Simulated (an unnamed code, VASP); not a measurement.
## CsCl in VASP and in the unnamed code

```
CELL_PARAMETERS angstrom
0.00000 3.53325 3.53325
3.53325 0.00000 3.53325
3.53325 3.53325 0.00000
ATOMIC_POSITIONS crystal
Cs 0.00000 0.00000 0.00000
Cl 0.50000 0.50000 0.50000
```

Change from the starting cell: volume scaled by 1.02.

Alike in both runs: task single point; functional LDA; k mesh 6 × 6 × 6; occupations fermi-dirac, width 0.02 eV; no spin polarisation.

|  | VASP | unnamed code |
| --- | --- | --- |
| version | VASP 6.6.1 | unnamed code |
| potentials or method | VASP PAW LDA potentials, release 64 (Cs_sv, Cl), cutoff 500 eV | all-electron LAPW, scalar-relativistic |

|  | VASP | unnamed code | unnamed code less VASP |
| --- | --- | --- | --- |
| gap on the k mesh at the Fermi level (eV) | 4.43 | 4.43 | -0.002 |
| pressure (GPa) | -1.9 | -1.9 | -0.01 |

LDA's correlation is that of Perdew and Zunger in VASP and of Perdew and Wang (1992) in the unnamed code. The unnamed code ran all-electron here, and VASP with PAW potentials.

Neither program's run includes spin-orbit coupling.

Cost of the runs:

|  | VASP | unnamed code |
| --- | --- | --- |
| wall time | not given | 6.6 s |
| run on | 1 core | 1 thread |
| processor | Intel Xeon Platinum 8259CL (Skylake/Cascade Lake) | Arm Neoverse V1 |
| launch command | `mpirun -np 1 vasp_std > vasp.out` | `dft run input.yaml --threads 1 --pin off --max-ram 3072MiB --backend cpu --events-out ev --progress --plain --runs-dir out` |

Each time is that of a single run on a shared host, so it is rough. A time includes anything else that the run computed. The unnamed code was a development build.
